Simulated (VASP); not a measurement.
# Fe (Im-3m) in VASP: further runs

Fe is run at these levels: LDA; tasks: single point, relaxation of cell and atoms.

Program: VASP 6.6.1. These are calculated values, not measurements. Logs are shortened: lines on timing, memory, paths and dates and some standing lists are left out, and cuts for length are marked.

### Step 1. The cell of the first run

The structure is cubic, space group Im-3m (No. 229). Conventional cell: a = 2.804 Å, b = 2.804 Å, c = 2.804 Å, α = 90.00°, β = 90.00°, γ = 90.00°. Within 3.2 Å of Fe (site symmetry m-3m) lie 14 Fe at 2.43 to 2.80 Å.

### Step 2. Single point, LDA (volume scaled by 1.12)

INCAR reads:

```
SYSTEM = Fe
ALGO = Normal
EDIFF = 1E-6
ENCUT = 520
GGA = CA
ISIF = 2
ISMEAR = -1
LASPH = .TRUE.
LCHARG = .FALSE.
LREAL = .FALSE.
LWAVE = .FALSE.
NBANDS = 10
NELM = 100
PREC = Accurate
SIGMA = 0.1
```

KPOINTS reads:

```
k-points
0
G
  27 27 27
  0 0 0
```

POSCAR reads:

```
Fe
1.0
   -1.4017893727      1.4017893727      1.4017893727
    1.4017893727     -1.4017893727      1.4017893727
    1.4017893727      1.4017893727     -1.4017893727
Fe
1
Direct
    0.0000000000      0.0000000000      0.0000000000
```

Potentials or basis: VASP PAW LDA potentials, release 64 (Fe).

The run is started by

```
$ cat potpaw_LDA.64/Fe/POTCAR > POTCAR
$ mpirun -np 1 vasp_std > vasp.out
```

OUTCAR:

```text
SYSTEM = Fe
   EDIFF = 1E-6
   ENCUT = 520
   GGA = CA
   ISIF = 2
   ISMEAR = -1
   LASPH = .TRUE.
   LREAL = .FALSE.
   NELM = 100
   PREC = Accurate

 ion  position               nearest neighbor table
   1  0.000  0.000  0.000-

  LATTYP: Found a body centered cubic cell.
 ALAT       =     2.8035787454

  Lattice vectors:

 A1 = (  -1.4017893727,   1.4017893727,   1.4017893727)
 A2 = (   1.4017893727,  -1.4017893727,   1.4017893727)
 A3 = (   1.4017893727,   1.4017893727,  -1.4017893727)

Analysis of symmetry for initial positions (statically):
=====================================================================
 Subroutine PRICEL returns:
 Original cell was already a primitive cell.

 Routine SETGRP: Setting up the symmetry group for a
 body centered cubic supercell.

 Subroutine GETGRP returns: Found 48 space group operations
 (whereof 48 operations were pure point group operations)
 out of a pool of 48 trial point group operations.

The static configuration has the point symmetry O_h .

Analysis of symmetry for dynamics (positions and initial velocities):
=====================================================================
 Subroutine PRICEL returns:
 Original cell was already a primitive cell.

 Routine SETGRP: Setting up the symmetry group for a
 body centered cubic supercell.

 Subroutine GETGRP returns: Found 48 space group operations
 (whereof 48 operations were pure point group operations)
 out of a pool of 48 trial point group operations.

The dynamic configuration has the point symmetry O_h .

 Subroutine INISYM returns: Found 48 space group operations
 (whereof 48 operations are pure point group operations),
 and found     1 'primitive' translations

----------------------------------------------------------------------------------------

                                     Primitive cell

  volume of cell :      11.0181

  direct lattice vectors                    reciprocal lattice vectors
    -1.401789373  1.401789373  1.401789373     0.000000000  0.356686967  0.356686967
     1.401789373 -1.401789373  1.401789373     0.356686967  0.000000000  0.356686967
     1.401789373  1.401789373 -1.401789373     0.356686967  0.356686967  0.000000000

  length of vectors
     2.427970415  2.427970415  2.427970415     0.504431547  0.504431547  0.504431547
[... 75 lines left out ...]
   LSORBIT =      F    spin-orbit coupling
   LASPH  =      T    aspherical Exc in radial PAW
   ENCUT  =  520.0 eV  38.22 Ry    6.18 a.u.   4.51  4.51  4.51*2*pi/ulx,y,z
   NELM   =    100;   NELMIN=  2; NELMDL= -5     # of ELM steps
   EDIFF  = 0.1E-05   stopping-criterion for ELM
   LREAL  =      F    real-space projection
   EDIFFG = 0.1E-04   stopping-criterion for IOM
   NSW    =      0    number of steps for IOM
   IBRION =     -1    ionic relax: 0-MD 1-quasi-New 2-CG
   NFREE  =      0    steps in history (QN), initial steepest desc. (CG)
   ISIF   =      2    stress and relaxation
   ISYM   =      2    0-nonsym 1-usesym 2-fastsym
   POTIM  = 0.5000    time-step for ionic-motion
   TEBEG  =    0.0;   TEEND  =   0.0 temperature during run
   PSTRESS=    0.0 pullay stress
   NELECT =       8.0000    total number of electrons
   NUPDOWN=      -1.0000    fix difference up-down
   EMIN   =  10.00;   EMAX   =-10.00  energy-range for DOS
   EFERMI =   0.00;   METHOD = LEGACY
   ISMEAR =    -1;   SIGMA  =   0.10  broadening in eV -4-tet -1-fermi 0-gaus
   EFERMI_NEDOS =   21; number of points for ismear=-14 and -15
   IALGO  =     38    algorithm
   IMIX   =      4    mixing-type and parameters
     AMIX     =   0.40;   BMIX     =  1.00
     AMIX_MAG =   1.60;   BMIX_MAG =  1.00
  volume/ion in A,a.u.               =      11.02        74.35
  Fermi-wavevector in a.u.,A,eV,Ry     =   1.471416  2.780573 29.457488  2.165064
  Thomas-Fermi vector in A             =   2.586554
   LORBIT       =      0    0 simple, 1 ext, 2 COOP (PROOUT), +10 PAW based schemes
   GGA     = CA    functional components
   LHFCALC =     F    Hartree Fock is set to
   AEXX    =    0.0000 exact exchange contribution
   IVDW    =     0    specifies the selected vdW correction
   LEPSILON=     F    determine dielectric tensor
   LRPA    =     F    only Hartree local field effects (RPA)
 non-spin polarized calculation
  energy-cutoff  :      520.00
  volume of cell :       11.02
 maximum number of plane-waves:       321
 NGX is ok and might be reduce to    18
   NGX =  9   NGY =  9   NGZ =  9

 number of electron       8.0000006 magnetization

 Free energy of the ion-electron system (eV)
  ---------------------------------------------------
  ext. energy  EPLUGINS =         0.00000000
  ---------------------------------------------------
  free energy    TOTEN  =        -8.91362935 eV

  energy without entropy =       -8.79959919  energy(sigma->0) =       -8.85661427

 E-fermi :   6.0203     XC(G=0): -13.6223

 val. band max:        6.0194169626   @ k =   0.1852   0.1852   0.1111
 cond. band min:       6.0211330649   @ k =  -0.0741   0.0741   0.0370
 fundamental gap:      0.0017161024
 Fermi energy:         6.0202687787

 k-point     1 :       0.0000    0.0000    0.0000
  band No.  band energies     occupation
      1      -2.5242      2.00000
      2       4.3602      2.00000
      3       4.3602      2.00000
      4       4.3602      2.00000
      5       5.9778      1.20920
      6       5.9778      1.20920
      7      31.2648      0.00000
      8      31.2648      0.00000
      9      31.2648      0.00000
     10      36.7068      0.00000
[... 287 lines left out ...]
 k-point    24 :       0.3704    0.0370    0.0000
  band No.  band energies     occupation
      1       1.3205      2.00000
      2       3.2845      2.00000
      3       5.0811      1.99983
      4       5.9298      1.42390
      5       6.2158      0.24797
      6       7.0035      0.00011
      7      16.5130      0.00000
      8      25.0594      0.00000
      9      27.3726      0.00000
     10      30.5479      0.00000

 [... further k-points ...]
[... 5 lines left out ...]
  --------------------------------------------------------------------------------------
  -------------------------------------------------------------------------------------
  Total       -1.9169871     -1.9169871     -1.9169871      0.0000000      0.0000000      0.0000000
  in kB     -278.7542448   -278.7542448   -278.7542448      0.0000000      0.0000000      0.0000000
  external PRESSURE =    -278.7542448 kB  Pullay stress =       0.0000000 kB

 VOLUME and BASIS-vectors are now :
 -----------------------------------------------------------------------------
  energy-cutoff  :      520.00
  volume of cell :       11.02
      direct lattice vectors                 reciprocal lattice vectors
    -1.401789373  1.401789373  1.401789373     0.000000000  0.356686967  0.356686967
     1.401789373 -1.401789373  1.401789373     0.356686967  0.000000000  0.356686967
     1.401789373  1.401789373 -1.401789373     0.356686967  0.356686967  0.000000000

 POSITION                                       TOTAL-FORCE (eV/Angst)
 -----------------------------------------------------------------------------------
      0.00000      0.00000      0.00000         0.000000      0.000000      0.000000
 -----------------------------------------------------------------------------------
    total drift:                                0.000000      0.000000      0.000000

  FREE ENERGIE OF THE ION-ELECTRON SYSTEM (eV)
  ---------------------------------------------------
  free  energy   TOTEN  =        -8.9136293543 eV

  energy  without entropy=       -8.7995991941  energy(sigma->0) =       -8.85661427
```

Run time: 35 s. Hardware: 1 thread of Intel Xeon Platinum 8488C (Sapphire Rapids), shared host; peak memory 0.17 GiB.

What came out:

```
Free energy            : -8.9136 eV
Pressure               : -27.9 GPa
Band gap on the k mesh : zero (band 4 reaches 6.99 eV, above the bottom of band 5 at 5.06 eV)
```

Caveat: the cell differs from its parent crystal (volume scaled by 1.12); the run has no spin polarisation. Spin polarisation is off, so any magnetic state and its effect on volume and gap are missing.

### Step 3. Single point, LDA, non-collinear spin, zero start, spin-orbit coupling

This run uses another cell than the first one, of 9.84 Å³/atom, 0.893 times its volume.

INCAR reads:

```
SYSTEM = Fe
PREC = Accurate
ENCUT = 520
EDIFF = 1E-7
ISMEAR = -1
SIGMA = 0.1
LREAL = .False.
LASPH = .True.
NELM = 150
ALGO = Normal
ISIF = 2
LWAVE = .False.
LCHARG = .False.
MAGMOM = 0 0 0
LORBIT = 11
LSORBIT = .True.
GGA_COMPAT = .False.
LORBMOM = .True.
LMAXMIX = 4
NBANDS = 19
```

KPOINTS reads:

```
Automatic mesh
0
Gamma
  16 16 16
  0 0 0
```

POSCAR reads:

```
Fe
1.0
   -1.3498227877      1.3498227877      1.3498227877
    1.3498227877     -1.3498227877      1.3498227877
    1.3498227877      1.3498227877     -1.3498227877
Fe
1
Direct
    0.0000000000      0.0000000000      0.0000000000
```

Potentials or basis: VASP PAW LDA potentials, release 64 (Fe).

The run is started by

```
$ cat potpaw_LDA.64/Fe/POTCAR > POTCAR
$ mpirun -np 1 vasp_ncl > vasp.out
```

Run time: 40 s. Hardware: 1 thread of Intel Xeon Platinum 8488C (Sapphire Rapids), shared host; peak memory 0.16 GiB.

It converged, with:

```yaml
Free_energy: -9.0365 eV
Pressure: -0.1 GPa
Net_moment: 0.00 μB per cell
Valence_electrons_inside_the_program's_atomic_spheres: Fe 7.61
```

Moments on the atoms (μB; x, y, z):
```
Fe  0.00 0.00 0.00
```

### Step 4. Single point, LDA, collinear spin, ferromagnetic start

This run uses another cell than the first one, of 10.39 Å³/atom, 0.943 times its volume.

INCAR reads:

```
ALGO     = Normal         # electronic algorithm
EDIFF    = 1E-6           # SCF threshold, eV
ENCUT    = 520            # plane-wave cutoff, eV
GGA      = CA             # functional
ISIF     = 2              # what is computed and relaxed
ISMEAR   = -1             # smearing method
ISPIN    = 2              # spin polarisation
LASPH    = T              # aspherical terms in the spheres
LCHARG   = F              # write CHGCAR
LMAXMIX  = 4              # l up to which the mixer works
LORBIT   = 11             # projections on sites
LREAL    = F              # projectors in reciprocal space
LWAVE    = F              # write WAVECAR
MAGMOM   = 2.5            # initial moments
NBANDS   = 14             # bands
NELM     = 150            # most SCF steps
PREC     = Accurate       # precision mode
SIGMA    = 0.05           # smearing width, eV
```

KPOINTS reads:

```
k-points
0
Gamma
  15 15 15
```

POSCAR reads:

```
Fe
1.0
   -1.3745984218      1.3745984218      1.3745984218
    1.3745984218     -1.3745984218      1.3745984218
    1.3745984218      1.3745984218     -1.3745984218
Fe
1
Direct
    0.0000000000      0.0000000000      0.0000000000
```

Potentials or basis: VASP PAW LDA potentials, release 64 (Fe).

The run is started by

```
$ cat potpaw_LDA.64/Fe/POTCAR > POTCAR
$ mpirun -np 1 vasp_std > vasp.out
```

OUTCAR:

```text
EDIFF = 1E-6
   ENCUT = 520
   GGA = CA
   ISIF = 2
   ISMEAR = -1
   ISPIN = 2
   LASPH = T
   LORBIT = 11
   LREAL = F
   NELM = 150
   PREC = Accurate

 ion  position               nearest neighbor table
   1  0.000  0.000  0.000-

  LATTYP: Found a body centered cubic cell.
 ALAT       =     2.7491968436

  Lattice vectors:

 A1 = (  -1.3745984218,   1.3745984218,   1.3745984218)
 A2 = (   1.3745984218,  -1.3745984218,   1.3745984218)
 A3 = (   1.3745984218,   1.3745984218,  -1.3745984218)

Analysis of symmetry for initial positions (statically):
=====================================================================
 Subroutine PRICEL returns:
 Original cell was already a primitive cell.

 Routine SETGRP: Setting up the symmetry group for a
 body centered cubic supercell.

 Subroutine GETGRP returns: Found 48 space group operations
 (whereof 48 operations were pure point group operations)
 out of a pool of 48 trial point group operations.

The static configuration has the point symmetry O_h .

Analysis of symmetry for dynamics (positions and initial velocities):
[... 597 lines left out ...]
      4       5.7933      1.00000
      5       7.8598      0.00000
      6       7.8598      0.00000
      7      32.5829      0.00000
      8      32.5829      0.00000
      9      32.5829      0.00000
     10      38.6360      0.00000
     11      38.6360      0.00000
     12      41.6247      0.00000
     13      41.6248      0.00000
     14      41.6248      0.00000
[... 379 lines left out ...]
      3       5.4515      1.00000
      4       7.7408      0.00000
      5       8.2983      0.00000
      6      12.0580      0.00000
      7      16.1315      0.00000
      8      20.9852      0.00000
      9      27.5785      0.00000
     10      34.6213      0.00000
     11      39.2395      0.00000
     12      43.1012      0.00000
     13      47.7873      0.00000
     14      52.8757      0.00000

 [... further k-points ...]
[... 5 lines left out ...]
  --------------------------------------------------------------------------------------
  -------------------------------------------------------------------------------------
  Total       -0.0660911     -0.0660911     -0.0660911     -0.0000000     -0.0000000      0.0000000
  in kB      -10.1921501    -10.1921501    -10.1921501     -0.0000000     -0.0000000      0.0000000
  external PRESSURE =     -10.1921501 kB  Pullay stress =       0.0000000 kB

 VOLUME and BASIS-vectors are now :
 -----------------------------------------------------------------------------
  energy-cutoff  :      520.00
  volume of cell :       10.39
      direct lattice vectors                 reciprocal lattice vectors
    -1.374598422  1.374598422  1.374598422     0.000000000  0.363742597  0.363742597
     1.374598422 -1.374598422  1.374598422     0.363742597  0.000000000  0.363742597
     1.374598422  1.374598422 -1.374598422     0.363742597  0.363742597  0.000000000

 POSITION                                       TOTAL-FORCE (eV/Angst)
 -----------------------------------------------------------------------------------
      0.00000      0.00000      0.00000         0.000000      0.000000     -0.000000
 -----------------------------------------------------------------------------------
    total drift:                                0.000000     -0.000000      0.000000

  FREE ENERGIE OF THE ION-ELECTRON SYSTEM (eV)
  ---------------------------------------------------
  free  energy   TOTEN  =        -9.2299037524 eV

  energy  without entropy=       -9.2226617637  energy(sigma->0) =       -9.22628276

 total charge

# of ion       s       p       d       tot
------------------------------------------
    1        0.527   0.618   6.334   7.479

 magnetization (x)

# of ion       s       p       d       tot
------------------------------------------
    1       -0.009  -0.035   1.945   1.901
```

OSZICAR:

```text
N       E                     dE             d eps       ncg     rms          rms(c)
DAV:   1     0.201824306170E+02    0.20182E+02   -0.38289E+03  7470   0.734E+02
DAV:   2    -0.946843924633E+01   -0.29651E+02   -0.27332E+02  7248   0.132E+02
DAV:   3    -0.103704482092E+02   -0.90201E+00   -0.89067E+00  8244   0.234E+01
DAV:   4    -0.103733602301E+02   -0.29120E-02   -0.29118E-02  7824   0.120E+00
DAV:   5    -0.103733742017E+02   -0.13972E-04   -0.13971E-04  8340   0.851E-02    0.128E+01
DAV:   6    -0.931328614114E+01    0.10601E+01   -0.89504E+00  8874   0.380E+01    0.461E+00
DAV:   7    -0.925093713346E+01    0.62349E-01   -0.42331E-01  8382   0.826E+00    0.303E+00
DAV:   8    -0.923950961655E+01    0.11428E-01   -0.37215E-03  7850   0.387E-01    0.129E+00
DAV:   9    -0.923019020890E+01    0.93194E-02   -0.49824E-03  9178   0.357E-01    0.251E-01
DAV:  10    -0.922988975999E+01    0.30045E-03   -0.25545E-04  8710   0.140E-01    0.667E-02
DAV:  11    -0.922990014500E+01   -0.10385E-04   -0.15176E-05  7890   0.406E-02    0.255E-02
DAV:  12    -0.922990292181E+01   -0.27768E-05   -0.63440E-07  5442   0.843E-03    0.955E-03
DAV:  13    -0.922990375243E+01   -0.83063E-06   -0.10003E-06  5334   0.810E-03
   1 F= -.92299038E+01 E0= -.92262828E+01  d E =-.724199E-02  mag=     1.9330
```

Run time: 19 s. Hardware: 1 thread of AMD EPYC 9R45 (Zen 5), shared host; peak memory 0.11 GiB.

Results:

```
Free energy                                           : -9.2299 eV
Pressure                                              : -1.0 GPa
Net moment                                            : 1.93 μB per cell
Site moments                                          : Fe +1.90 μB
Valence electrons inside the program's atomic spheres : Fe 7.48
```

### Step 5. Relaxation of cell and atoms, LDA, collinear spin, ferromagnetic start

This run uses another cell than the first one, of 11.78 Å³/atom, 1.069 times its volume.

INCAR reads:

```
PREC     = Accurate       # precision mode
ENCUT    = 600            # plane-wave cutoff, eV
EDIFF    = 1E-7           # SCF threshold, eV
ISMEAR   = -1             # smearing method
SIGMA    = 0.05           # smearing width, eV
LREAL    = False          # projectors in reciprocal space
LASPH    = True           # aspherical terms in the spheres
NELM     = 150            # most SCF steps
ALGO     = Normal         # electronic algorithm
ISIF     = 3              # what is computed and relaxed
LWAVE    = False          # write WAVECAR
LCHARG   = False          # write CHGCAR
ISPIN    = 2              # spin polarisation
MAGMOM   = 2.5            # initial moments
LORBIT   = 11             # projections on sites
LMAXMIX  = 4              # l up to which the mixer works
IBRION   = 2              # ionic algorithm
NSW      = 80             # ionic steps
EDIFFG   = -0.01          # ionic threshold
```

KPOINTS reads:

```
Automatic mesh
0
Gamma
  15 15 15
```

POSCAR reads:

```
Fe
1.0
   -1.4332500000      1.4332500000      1.4332500000
    1.4332500000     -1.4332500000      1.4332500000
    1.4332500000      1.4332500000     -1.4332500000
Fe
1
Direct
    0.0000000000      0.0000000000      0.0000000000
```

The run is started by

```
$ cat potpaw_LDA.64/Fe/POTCAR > POTCAR
$ mpirun -np 1 vasp_std > vasp.out
```

Wall time 65 s (1 thread of AMD EPYC 9R45 (Zen 5), shared host); peak memory 0.12 GiB.

Results (log left out):

| Item | Value |
| --- | --- |
| Free energy | -9.2304 eV |
| Relaxed volume | 10.34 Å³/atom |
| Relaxed cell | a = 2.377 Å, b = 2.377 Å, c = 2.377 Å, α = 109.47°, β = 109.47°, γ = 109.47° |
| Space group after relaxing (to 0.05 Å) | Im-3m (No. 229) |
| Energy gained by relaxing | 119.1 meV/atom |
| Ionic steps | 7 |
| Pressure after relaxing | 0.0 GPa |
| Net moment | 1.93 μB per cell |
| Site moments | Fe +1.89 μB |
| Valence electrons inside the program's atomic spheres | Fe 7.49 |

Step by step:
| step | energy change (eV) | largest force (eV/Å) | pressure (GPa) | volume (Å³) |
| --- | --- | --- | --- | --- |
| 1 | 0.0000 | 0.0000 | -23.41 | 11.78 |
| 2 | 0.0423 | 0.0000 | 45.87 | 9.08 |
| 3 | -0.1189 | 0.0000 | -1.15 | 10.39 |
| 4 | -0.1190 | 0.0000 | -0.29 | 10.35 |
| 5 | -0.1190 | 0.0000 | 0.40 | 10.33 |
| 6 | -0.1190 | 0.0000 | -0.41 | 10.36 |
| 7 | -0.1191 | 0.0000 | -0.01 | 10.34 |

Final structure:
```yaml
crystal:
  lattice:
    - [-1.37260, 1.37260, 1.37260]
    - [1.37260, -1.37260, 1.37260]
    - [1.37260, 1.37260, -1.37260]
  atoms:
    - { symbol: Fe, position: [0.00000, 0.00000, 0.00000] }
```

Levels at points of the mesh, in eV from the Fermi level:
Spin up:
```tsv
k point	band 1	band 2	band 3	band 4	band 5	band 6	band 7	band 8	band 9
(0.00, 0.00, 0.00)	-9.10	-2.48	-2.48	-2.48	-0.92	-0.92	25.76	25.76	25.76
```
Spin down:
```csv
k point,band 1,band 2,band 3,band 4,band 5,band 6,band 7
"(0.00, 0.00, 0.00)",-8.73,-0.92,-0.92,-0.92,1.16,1.16,25.93
```

Caveat: the volume moved by -12 % from the deposited cell, more than functionals usually miss. Zero-point motion and thermal expansion aren't in these numbers.

### Step 6. Summary

```csv
task,spin,cell,k mesh,cutoff (eV),smearing,gap on the mesh (eV),pressure (GPa),moment (μB)
single point,off,"a = 2.428 Å, angles 109.5°, 1 atom",27 × 27 × 27,520,fermi-dirac 0.1 eV,none,-27.9,-
single point,"non-collinear, zero start, SOC","a = 2.338 Å, angles 109.5°, 1 atom",16 × 16 × 16,520,fermi-dirac 0.1 eV,-,-0.1,0.00
single point,"collinear, ferromagnetic start","a = 2.381 Å, angles 109.5°, 1 atom",15 × 15 × 15,520,fermi-dirac 0.05 eV,none,-1.0,1.93
relaxation of cell and atoms,"collinear, ferromagnetic start","relaxed from a = 2.482 Å, angles 109.5°, 1 atom",15 × 15 × 15,600,fermi-dirac 0.05 eV,none,0.0,1.93
```

Alike in all rows: level LDA; potentials or basis VASP PAW LDA potentials, release 64 (Fe).

Caveats: the volume moved by -12 % from the deposited cell, more than functionals usually miss (some runs).

Absolute energies hang on the potentials; compare differences alone.
